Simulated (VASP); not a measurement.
Here is a VASP 6.6.1 calculation.

File POSCAR:

```
SrO
1.0
    3.1002610292      0.0000000000      0.0000000000
    0.0000000000      3.1002610292      0.0000000000
    0.0000000000      0.0000000000      3.1002610292
Sr O
1 1
Direct
    0.0000000000      0.0000000000      0.0000000000
    0.5000000000      0.5000000000      0.5000000000
```

Contents of INCAR.step1:

```
PREC     = Accurate       # precision mode
ENCUT    = 520            # plane-wave cutoff, eV
EDIFF    = 1E-5           # SCF threshold, eV
ISMEAR   = -1             # smearing method
SIGMA    = 0.02           # smearing width, eV
LREAL    = False          # projectors in reciprocal space
LASPH    = True           # aspherical terms in the spheres
NELM     = 100            # most SCF steps
ALGO     = Normal         # electronic algorithm
ISIF     = 2              # what is computed and relaxed
LWAVE    = True           # write WAVECAR
LCHARG   = False          # write CHGCAR
GGA      = PE             # functional
NBANDS   = 15             # bands
```

Contents of INCAR.step2:

```
PREC     = Accurate       # precision mode
ENCUT    = 520            # plane-wave cutoff, eV
EDIFF    = 1E-6           # SCF threshold, eV
ISMEAR   = -1             # smearing method
SIGMA    = 0.02           # smearing width, eV
LREAL    = False          # projectors in reciprocal space
LASPH    = True           # aspherical terms in the spheres
NELM     = 100            # most SCF steps
ALGO     = Normal         # electronic algorithm
ISIF     = 2              # what is computed and relaxed
LWAVE    = False          # write WAVECAR
LCHARG   = False          # write CHGCAR
GGA      = PE             # functional
LHFCALC  = True           # exact exchange
HFSCREEN = 0.2079         # screening, 1/A
PRECFOCK = Normal       
ISTART   = 1            
NBANDS   = 15             # bands
```

Contents of KPOINTS:

```
Automatic mesh
0
Gamma
  6 6 6
```

Potentials or basis: VASP PAW PBE potentials, release 64 (Sr_sv, O).

Run with:

```sh
$ cat potpaw_PBE.64/Sr_sv/POTCAR potpaw_PBE.64/O/POTCAR > POTCAR
$ cp INCAR.step1 INCAR
$ mpirun -np 1 vasp_std > vasp.out
$ cp INCAR.step2 INCAR
$ mpirun -np 1 vasp_std > vasp.out
```

Q: Estimate the pressure.

A: 0.8 GPa.

Q: What does it give for the band gap on the k mesh?

A: 4.27 eV (least direct gap 4.34 eV).

Caveat: the structure was generated, so it needn't be the stable form of SrO; the PAW data sets were made with another functional, which shifts forces and pressure a little. A k mesh can miss the band edges.

The HSE06 single point behind this (2 atoms in its input) took 56 min on one MPI rank of Intel Xeon 8259CL. The host was shared with other jobs.
